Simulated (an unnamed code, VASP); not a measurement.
**SrO: VASP beside the unnamed code**

```
Sr O
1.0
     0.00000    2.53233    2.53233
     2.53233    0.00000    2.53233
     2.53233    2.53233    0.00000
Sr O
1 1
Cartesian
  0.0000 0.0000 0.0000
  2.5323 2.5323 2.5323
```

Alike in both runs: task single point; functional LDA; k mesh 8 × 8 × 8; occupations gaussian, width 0.02 eV; no spin polarisation.

```csv
,VASP,unnamed code
version,VASP 6.6.1,unnamed code
potentials or method,"VASP PAW LDA potentials, release 64 (Sr_sv, O)","scalar-relativistic, plane waves, PAW"
plane-wave cutoff (eV),600,420
valence electrons in the cell,16,16
```

VASP gave:

```
gap on the k mesh at the Fermi level (eV) : 3.06
least direct gap on the mesh (eV)         : 3.11
pressure (GPa)                            : 0.7
```

**Question.** Which values does the unnamed code return?

**Answer.** gap on the k mesh at the Fermi level (eV): 3.12; least direct gap on the mesh (eV): 3.16; pressure (GPa): 0.0.

The unnamed code warns that its potentials were made for another functional, while VASP's fit it. LDA's correlation is that of Perdew and Zunger in VASP and of Perdew and Wang (1992) in the unnamed code.

Cost of the runs:

- unnamed code: 4.6 s of wall time on 2 threads of an Intel Xeon Platinum 8259CL (Skylake/Cascade Lake), started by `dft run input.yaml --threads 2 --pin off --max-ram 6144MiB --backend cpu --events-out ev --progress --plain --runs-dir out`.

Each time is that of a single run on a host shared with other jobs, which can slow it. A run may also have computed things that aren't shown. The unnamed code was a development build. These times show the scale of the cost.
